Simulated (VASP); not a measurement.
A run of VASP 6.6.1:

Contents of POSCAR:

```
CsI
1.0
    0.0000000000      3.8932108155      3.8932108155
    3.8932108155      0.0000000000      3.8932108155
    3.8932108155      3.8932108155      0.0000000000
Cs I
1 1
Direct
    0.0000000000      0.0000000000      0.0000000000
    0.5000000000      0.5000000000      0.5000000000
```

INCAR.step1

```
  PREC = Accurate
  ENCUT = 500
  EDIFF = 1E-8
  ISMEAR = 0
  SIGMA = 0.01
  LREAL = False
  LASPH = True
  NELM = 80
  ALGO = Normal
  LWAVE = True
  LCHARG = False
  GGA = CA
```

Contents of INCAR.step2:

```
  PREC = Accurate
  ENCUT = 500
  EDIFF = 1E-8
  ISMEAR = 0
  SIGMA = 0.01
  LREAL = False
  LASPH = True
  NELM = 1
  ALGO = Exact
  LWAVE = True
  LCHARG = False
  GGA = CA
  NBANDS = 317
  LOPTICS = True
  ISTART = 1
```

File INCAR.step3:

```
  PREC = Accurate
  ENCUT = 500
  EDIFF = 1E-8
  ISMEAR = 0
  SIGMA = 0.01
  LREAL = False
  LASPH = True
  ALGO = EVGW0
  LWAVE = False
  LCHARG = False
  GGA = CA
  NELMGW = 1
  NBANDS = 317
  ENCUTGW = 100.0
  NOMEGA = 48
  PRECFOCK = Fast
  ISTART = 1
  NBANDSGW = 16
```

Contents of KPOINTS:

```
regular mesh
0
Gamma
  4 4 4
```

Potentials or basis: VASP PAW LDA potentials, release 64 (Cs_sv_GW, I_GW).

The run is started by

```sh
$ cat potpaw_LDA.64/Cs_sv_GW/POTCAR potpaw_LDA.64/I_GW/POTCAR > POTCAR
$ cp INCAR.step1 INCAR
$ mpirun -np 1 vasp_std > vasp.out
$ cp INCAR.step2 INCAR
$ mpirun -np 1 vasp_std > vasp.out
$ cp INCAR.step3 INCAR
$ mpirun -np 1 vasp_std > vasp.out
```

Hardware: 1 thread of AMD EPYC 9R45 96-Core Processor (Zen 5), on a shared host.

Estimate the wall time of this run.

It took 15 min on 1 thread of AMD EPYC 9R45 96-Core Processor (Zen 5), with other jobs on the host, peak memory 1.9 GiB. Counts: k points 8.
